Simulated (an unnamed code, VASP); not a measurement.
## CsSiI3 in VASP and in the unnamed code

The input INCAR:

```
  ALGO = Normal
  EDIFF = 1E-6
  ENCUT = 520
  GGA = CA
  ISIF = 2
  ISMEAR = 0
  LASPH = T
  LCHARG = T
  LELF = T
  LREAL = F
  LVHAR = T
  LWAVE = F
  NBANDS = 25
  NELM = 100
  PREC = Accurate
  SIGMA = 0.05
```

File KPOINTS:

```
k-points
0
Gamma
  6 6 6
```

POSCAR

```
CsSiI3
1.0
    4.1096471034      2.3727058614      3.9333177027
   -4.1096471034      2.3727058614      3.9333177027
    0.0000000000     -4.7454117229      3.9333177027
Cs Si I
1 1 3
Direct
    0.0010120000      0.0010120000      0.0010120000
    0.4626670000      0.4626670000      0.4626670000
    0.5018760000      0.5018760000      0.0293840000
    0.5018760000      0.0293840000      0.5018760000
    0.0293840000      0.5018760000      0.5018760000
```

Input for the unnamed code:

```yaml
crystal:
  lattice:
    - [4.1096471034, 2.3727058614, 3.9333177027]
    - [-4.1096471034, 2.3727058614, 3.9333177027]
    - [0.0, -4.7454117229, 3.9333177027]
  atoms:
    - { symbol: Cs, position: [0.001012, 0.001012, 0.001012] }
    - { symbol: Si, position: [0.462667, 0.462667, 0.462667] }
    - { symbol: I, position: [0.501876, 0.501876, 0.029384] }
    - { symbol: I, position: [0.501876, 0.029384, 0.501876] }
    - { symbol: I, position: [0.029384, 0.501876, 0.501876] }
basis:
  ecutwfc: 420
kpoints:
  mp_grid: { grid: [6, 6, 6] }
hamiltonian:
  xc: lda
scf:
  occupations: { method: gaussian, width: 0.05 }
output:
  forces: true
  stress: true
  eigenvalues: true
```

Alike in both runs: task single point; functional LDA; k mesh 6 × 6 × 6; occupations gaussian, width 0.05 eV; no spin polarisation.

|  | VASP | unnamed code |
| --- | --- | --- |
| version | VASP 6.6.1 | unnamed code |
| potentials or method | VASP PAW LDA potentials, release 64 (Cs_sv, Si, I), cutoff 520 eV | scalar-relativistic, plane waves, PAW |
| valence electrons in the cell | 34 | 64 |

|  | VASP | unnamed code | unnamed code less VASP |
| --- | --- | --- | --- |
| gap on the k mesh at the Fermi level (eV) | 1.00 | 1.00 | -0.003 |
| least direct gap on the mesh (eV) | 1.00 | 1.00 | -0.003 |
| pressure (GPa) | -1.5 | -1.5 | -0.01 |
| traceless stress, the component that is largest in VASP (GPa) | -0.62 | -0.61 | +0.007 |
| rms of the force components (eV/Å) | 0.090 | 0.090 | +0.0003 |

LDA's correlation is that of Perdew and Zunger in VASP and of Perdew and Wang (1992) in the unnamed code. Atom by atom the forces differ by 0.001 eV/Å (rms over components). VASP's potentials hold 34 valence electrons a cell and the unnamed code's 64, so a difference there can come from the potentials and not from the codes.

Neither program's run includes spin-orbit coupling.
